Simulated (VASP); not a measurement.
# Au (Fm-3m) in VASP: further runs, part 2 of 2

VASP 6.6.1. The steps go on from the part before.

### 4 Single point, PBE

INCAR reads:

```
SYSTEM = Au
  PREC = Accurate
  ENCUT = 500
  EDIFF = 1E-6
  ISMEAR = 0
  SIGMA = 0.1
  LREAL = .FALSE.
  LASPH = .TRUE.
  NELM = 120
  ALGO = Normal
  ISIF = 2
  LWAVE = .FALSE.
  LCHARG = .FALSE.
  GGA = PE
  NBANDS = 12
  GGA_COMPAT = .FALSE.
```

KPOINTS reads:

```
Automatic mesh
0
G
  12 12 12
  0 0 0
```

POSCAR reads:

```
Au
1.0
    0.0000000000      2.0350000000      2.0350000000
    2.0350000000      0.0000000000      2.0350000000
    2.0350000000      2.0350000000      0.0000000000
Au
1
Direct
    0.0000000000      0.0000000000      0.0000000000
```

Potentials or basis: VASP PAW PBE potentials, release 64 (Au).

On the command line:

```sh
$ cat potpaw_PBE.64/Au/POTCAR > POTCAR
$ mpirun -np 1 vasp_std > vasp.out
```

OUTCAR:

```text
SYSTEM = Au
   PREC = Accurate
   ENCUT = 500
   EDIFF = 1E-6
   ISMEAR = 0
   LREAL = .FALSE.
   LASPH = .TRUE.
   NELM = 120
   ISIF = 2
   GGA = PE

 ion  position               nearest neighbor table
   1  0.000  0.000  0.000-

  LATTYP: Found a face centered cubic cell.
 ALAT       =     4.0700000000

  Lattice vectors:

 A1 = (   0.0000000000,   2.0350000000,   2.0350000000)
 A2 = (   2.0350000000,   0.0000000000,   2.0350000000)
 A3 = (   2.0350000000,   2.0350000000,   0.0000000000)

Analysis of symmetry for initial positions (statically):
=====================================================================
 Subroutine PRICEL returns:
 Original cell was already a primitive cell.

 Routine SETGRP: Setting up the symmetry group for a
 face centered cubic supercell.

 Subroutine GETGRP returns: Found 48 space group operations
 (whereof 48 operations were pure point group operations)
 out of a pool of 48 trial point group operations.

The static configuration has the point symmetry O_h .

Analysis of symmetry for dynamics (positions and initial velocities):
=====================================================================
 Subroutine PRICEL returns:
 Original cell was already a primitive cell.

 Routine SETGRP: Setting up the symmetry group for a
 face centered cubic supercell.

 Subroutine GETGRP returns: Found 48 space group operations
 (whereof 48 operations were pure point group operations)
 out of a pool of 48 trial point group operations.

The dynamic configuration has the point symmetry O_h .

 Subroutine INISYM returns: Found 48 space group operations
 (whereof 48 operations are pure point group operations),
 and found     1 'primitive' translations

----------------------------------------------------------------------------------------

                                     Primitive cell

  volume of cell :      16.8548

  direct lattice vectors                    reciprocal lattice vectors
     0.000000000  2.035000000  2.035000000    -0.245700246  0.245700246  0.245700246
     2.035000000  0.000000000  2.035000000     0.245700246 -0.245700246  0.245700246
     2.035000000  2.035000000  0.000000000     0.245700246  0.245700246 -0.245700246

  length of vectors
     2.877924599  2.877924599  2.877924599     0.425565309  0.425565309  0.425565309

  position of ions in fractional coordinates (direct lattice)
     0.000000000  0.000000000  0.000000000

  ion indices of the primitive-cell ions
   primitive index   ion index
                 1           1

----------------------------------------------------------------------------------------

 KPOINTS: Automatic mesh

Automatic generation of k-mesh.
 Grid dimensions read from file:
 generate k-points for:   12   12   12

 Generating k-lattice:

  Cartesian coordinates                     Fractional coordinates (reciprocal lattice)
    -0.020475020  0.020475020  0.020475020     0.083333333  0.000000000  0.000000000
     0.020475020 -0.020475020  0.020475020     0.000000000  0.083333333  0.000000000
     0.020475020  0.020475020 -0.020475020     0.000000000  0.000000000  0.083333333

  Length of vectors
     0.035463776  0.035463776  0.035463776

  Shift w.r.t. Gamma in fractional coordinates (k-lattice)
     0.000000000  0.000000000  0.000000000

 Subroutine IBZKPT returns following result:
 ===========================================

 Found     72 irreducible k-points:

 Following reciprocal coordinates:
            Coordinates               Weight
  0.000000  0.000000  0.000000      1.000000
  0.083333  0.000000  0.000000      8.000000
  0.166667  0.000000  0.000000      8.000000
  0.250000  0.000000  0.000000      8.000000
  0.333333  0.000000  0.000000      8.000000
  0.416667  0.000000  0.000000      8.000000
[... 16 lines left out ...]
  0.500000  0.166667  0.000000     24.000000
 -0.416667  0.166667  0.000000     24.000000
 [... further k-points ...]
   k-points           NKPTS =     72   k-points in BZ     NKDIM =     72   number of bands    NBANDS=     12
   number of dos      NEDOS =    301   number of ions     NIONS =      1
   total plane-waves  NPLWV =  13824
   dimension x,y,z NGX =    24 NGY =   24 NGZ =   24
   dimension x,y,z NGXF=    48 NGYF=   48 NGZF=   48
   ions per type =               1
   NGX,Y,Z   is equivalent  to a cutoff of  13.86, 13.86, 13.86 a.u.
   NGXF,Y,Z  is equivalent  to a cutoff of  27.73, 27.73, 27.73 a.u.
 SYSTEM =  Au
   PREC   = accura    normal or accurate (medium, high low for compatibility)
   ISTART =      0    job   : 0-new  1-cont  2-samecut
   ICHARG =      2    charge: 1-file 2-atom 10-const
   ISPIN  =      1    spin polarized calculation?
   LNONCOLLINEAR =      F non collinear calculations
   LSORBIT =      F    spin-orbit coupling
   LASPH  =      T    aspherical Exc in radial PAW
   ENCUT  =  500.0 eV  36.75 Ry    6.06 a.u.   5.25  5.25  5.25*2*pi/ulx,y,z
   NELM   =    120;   NELMIN=  2; NELMDL= -5     # of ELM steps
   EDIFF  = 0.1E-05   stopping-criterion for ELM
   LREAL  =      F    real-space projection
   EDIFFG = 0.1E-04   stopping-criterion for IOM
   NSW    =      0    number of steps for IOM
   IBRION =     -1    ionic relax: 0-MD 1-quasi-New 2-CG
   NFREE  =      0    steps in history (QN), initial steepest desc. (CG)
   ISIF   =      2    stress and relaxation
   ISYM   =      2    0-nonsym 1-usesym 2-fastsym
   POTIM  = 0.5000    time-step for ionic-motion
   TEBEG  =    0.0;   TEEND  =   0.0 temperature during run
   PSTRESS=    0.0 pullay stress
   NELECT =      11.0000    total number of electrons
   NUPDOWN=      -1.0000    fix difference up-down
   EMIN   =  10.00;   EMAX   =-10.00  energy-range for DOS
   EFERMI =   0.00;   METHOD = LEGACY
   ISMEAR =     0;   SIGMA  =   0.10  broadening in eV -4-tet -1-fermi 0-gaus
   EFERMI_NEDOS =   21; number of points for ismear=-14 and -15
   IALGO  =     38    algorithm
   IMIX   =      4    mixing-type and parameters
     AMIX     =   0.40;   BMIX     =  1.00
     AMIX_MAG =   1.60;   BMIX_MAG =  1.00
  volume/ion in A,a.u.               =      16.85       113.74
  Fermi-wavevector in a.u.,A,eV,Ry     =   1.420032  2.683470 27.436005  2.016489
  Thomas-Fermi vector in A             =   2.540990
   LORBIT       =      0    0 simple, 1 ext, 2 COOP (PROOUT), +10 PAW based schemes
   GGA     = PE    functional components
   LHFCALC =     F    Hartree Fock is set to
   AEXX    =    0.0000 exact exchange contribution
   IVDW    =     0    specifies the selected vdW correction
   LEPSILON=     F    determine dielectric tensor
   LRPA    =     F    only Hartree local field effects (RPA)
 non-spin polarized calculation
 Gauss-broadening in eV      SIGMA  =   0.10
  energy-cutoff  :      500.00
  volume of cell :       16.85
 maximum number of plane-waves:       444
 NGX is ok and might be reduce to    24

 number of electron      10.9999999 magnetization

 Free energy of the ion-electron system (eV)
  ---------------------------------------------------
  ext. energy  EPLUGINS =         0.00000000
  ---------------------------------------------------
  free energy    TOTEN  =        -3.17845479 eV

  energy without entropy =       -3.17669495  energy(sigma->0) =       -3.17757487

 E-fermi :   9.5856     XC(G=0): -12.7844

 val. band max:        9.5701527280   @ k =   0.5000   0.3333   0.1667
 cond. band min:       9.7472304990   @ k =   0.5000   0.2500   0.0833
 fundamental gap:      0.1770777710
 Fermi energy:         9.5855855424

 k-point     1 :       0.0000    0.0000    0.0000
  band No.  band energies     occupation
      1      -0.3144      2.00000
      2       4.9040      2.00000
      3       4.9040      2.00000
      4       4.9040      2.00000
      5       6.4491      2.00000
      6       6.4491      2.00000
      7      24.1646      0.00000
      8      28.2307      0.00000
      9      28.2307      0.00000
     10      28.2307      0.00000
     11      33.1684      0.00000
     12      37.9321      0.00000
[... 331 lines left out ...]
 k-point    24 :      -0.4167    0.1667    0.0000
  band No.  band energies     occupation
      1       2.9020      2.00000
      2       4.4923      2.00000
      3       5.3840      2.00000
      4       5.8366      2.00000
      5       7.4476      2.00000
      6      10.9078      0.00000
      7      13.2484      0.00000
      8      22.5730      0.00000
      9      25.3022      0.00000
     10      26.0071      0.00000
     11      34.4061      0.00000
     12      35.0801      0.00000

 [... further k-points ...]

------------------------ aborting loop because EDIFF is reached ----------------------------------------

  FORCE on cell =-STRESS in cart. coord.  units (eV):
  Direction    XX          YY          ZZ          XY          YZ          ZX
  --------------------------------------------------------------------------------------
  -------------------------------------------------------------------------------------
  Total        1.1029018      1.1029018      1.1029018     -0.0000000      0.0000000     -0.0000000
  in kB      104.8393188    104.8393188    104.8393188     -0.0000000      0.0000000     -0.0000000
  external PRESSURE =     104.8393188 kB  Pullay stress =       0.0000000 kB

 VOLUME and BASIS-vectors are now :
 -----------------------------------------------------------------------------
  energy-cutoff  :      500.00
  volume of cell :       16.85
      direct lattice vectors                 reciprocal lattice vectors
     0.000000000  2.035000000  2.035000000    -0.245700246  0.245700246  0.245700246
     2.035000000  0.000000000  2.035000000     0.245700246 -0.245700246  0.245700246
     2.035000000  2.035000000  0.000000000     0.245700246  0.245700246 -0.245700246

 POSITION                                       TOTAL-FORCE (eV/Angst)
 -----------------------------------------------------------------------------------
      0.00000      0.00000      0.00000        -0.000000     -0.000000     -0.000000
 -----------------------------------------------------------------------------------
    total drift:                                0.000000      0.000000     -0.000000

  FREE ENERGIE OF THE ION-ELECTRON SYSTEM (eV)
  ---------------------------------------------------
  free  energy   TOTEN  =        -3.1784547892 eV

  energy  without entropy=       -3.1766949471  energy(sigma->0) =       -3.17757487
```

OSZICAR:

```text
N       E                     dE             d eps       ncg     rms          rms(c)
DAV:   1     0.469525728396E+02    0.46953E+02   -0.55309E+03  1808   0.792E+02
DAV:   2    -0.279118500420E+01   -0.49744E+02   -0.47413E+02  2048   0.183E+02
DAV:   3    -0.344411015205E+01   -0.65293E+00   -0.65255E+00  2120   0.202E+01
DAV:   4    -0.344629730787E+01   -0.21872E-02   -0.21871E-02  2076   0.135E+00
DAV:   5    -0.344631306889E+01   -0.15761E-04   -0.15762E-04  2128   0.108E-01    0.976E+00
DAV:   6    -0.320115256669E+01    0.24516E+00   -0.63220E-01  1876   0.649E+00    0.614E+00
DAV:   7    -0.318075103387E+01    0.20402E-01   -0.72523E-02  2056   0.221E+00    0.279E+00
DAV:   8    -0.317847062612E+01    0.22804E-02   -0.23827E-03  1912   0.418E-01    0.286E-01
DAV:   9    -0.317844949702E+01    0.21129E-04   -0.20670E-05  2100   0.396E-02    0.202E-02
DAV:  10    -0.317845480796E+01   -0.53109E-05   -0.26580E-06  2044   0.150E-02    0.177E-03
DAV:  11    -0.317845478924E+01    0.18727E-07   -0.67828E-08  1108   0.207E-03
   1 F= -.31784548E+01 E0= -.31775749E+01  d E =-.175984E-02
```

Run time: 9.4 s. Hardware: 1 thread of Intel Xeon 8481C, shared host; peak memory 0.15 GiB.

Results:

| Item | Value |
| --- | --- |
| Free energy | -3.1785 eV |
| Pressure | 10.5 GPa |
| Band gap on the k mesh | zero (an odd number of electrons rules out a gap without spin polarisation) |

Caveat: the cell stands under pressure; spin-orbit coupling is left out, which moves the levels of the heavy elements.

### 5 Single point, PBE

INCAR reads:

```
SYSTEM = Au
PREC = Accurate
ENCUT = 500
EDIFF = 1E-6
ISMEAR = 0
SIGMA = 0.1
LREAL = .FALSE.
LASPH = .TRUE.
NELM = 120
ALGO = Normal
ISIF = 2
LWAVE = .FALSE.
LCHARG = .FALSE.
GGA = PE
NBANDS = 12
GGA_COMPAT = .FALSE.
```

KPOINTS reads:

```
Automatic mesh
0
G
  6 6 6
  0 0 0
```

POSCAR is that of step 4.

On the command line:

```sh
$ cat potpaw_PBE.64/Au/POTCAR > POTCAR
$ mpirun -np 1 vasp_std > vasp.out
```

Run time: 3.5 s. Hardware: 1 thread of Intel Xeon 8481C, shared host; peak memory 0.14 GiB.

The run converged. Its results:

```
Free energy            : -3.1151 eV
Pressure               : 11.9 GPa
Band gap on the k mesh : zero (an odd number of electrons rules out a gap without spin polarisation)
```

Levels at points of the mesh, in eV from the Fermi level:
```tsv
k point	band 2	band 3	band 4	band 5	band 6	band 7	band 8	band 9	band 10	band 11
(0.00, 0.00, 0.00)	-4.69	-4.69	-4.69	-3.14	-3.14	14.57	18.63	18.63	18.63	23.57
(0.50, 0.00, 0.00)	-4.73	-4.73	-1.92	-1.92	-0.95	3.19	14.02	17.28	17.28	25.16
(0.50, 0.50, 0.00)	-6.79	-1.96	-1.59	-1.59	1.05	5.93	10.10	10.10	17.39	20.03
```

Caveat: the k points lie up to 0.45 Å⁻¹ apart, too coarse for converged energies and pressures of a metal; spin-orbit coupling is left out, which moves the levels of the heavy elements.

### 6 Single point, PBE

INCAR reads:

```
  PREC = Accurate
  ENCUT = 500
  EDIFF = 1E-6
  ISMEAR = 0
  SIGMA = 0.1
  LREAL = F
  LASPH = T
  NELM = 120
  ALGO = Normal
  ISIF = 2
  LWAVE = F
  LCHARG = F
  GGA = PE
  NBANDS = 12
  GGA_COMPAT = F
```

KPOINTS reads:

```
Automatic mesh
0
Gamma
  14 14 14
```

POSCAR is that of step 5.

Potentials or basis: VASP PAW PBE potentials, release 64 (Au).

On the command line:

```sh
$ cat potpaw_PBE.64/Au/POTCAR > POTCAR
$ mpirun -np 1 vasp_std > vasp.out
```

Run time: 8.8 s. Hardware: 1 thread of Intel Xeon 8481C, shared host; peak memory 0.15 GiB.

Results (log left out):

```yaml
Free_energy: -3.1852 eV
Pressure: 10.5 GPa
Band_gap_on_the_k_mesh: zero (an odd number of electrons rules out a gap without spin polarisation)
```

Levels at points of the mesh, in eV from the Fermi level:
```csv
k point,band 4,band 5,band 6,band 7,band 8,band 9
"(0.00, 0.00, 0.00)",-4.71,-3.17,-3.17,14.55,18.61,18.61
"(0.50, 0.00, 0.00)",-1.94,-1.94,-0.97,3.17,14.00,17.26
"(0.50, 0.50, 0.00)",-1.61,-1.61,1.03,5.91,10.08,10.08
```

Caveat: the cell stands under pressure; spin-orbit coupling is left out, which moves the levels of the heavy elements.

### 7 The runs side by side

| k mesh | gap on the mesh (eV) | pressure (GPa) |
| --- | --- | --- |
| 28 × 28 × 28 | none | 10.5 |
| 24 × 24 × 24 | none | 10.5 |
| 12 × 12 × 12 | none | 10.5 |
| 6 × 6 × 6 | none | 11.9 |
| 14 × 14 × 14 | none | 10.5 |

Alike in all rows: task single point; level PBE; potentials or basis VASP PAW PBE potentials, release 64 (Au); no spin polarisation; cell as given; cutoff (eV) 500; smearing gaussian 0.1 eV.

Caveats: some runs use coarse meshes; spin-orbit coupling is left out, which moves the levels of the heavy elements; the cell stands under pressure (at least some runs).

Absolute energies hang on the potentials; compare differences alone.

The gap in the log of VASP goes by the Fermi energy; the results here count the filled bands.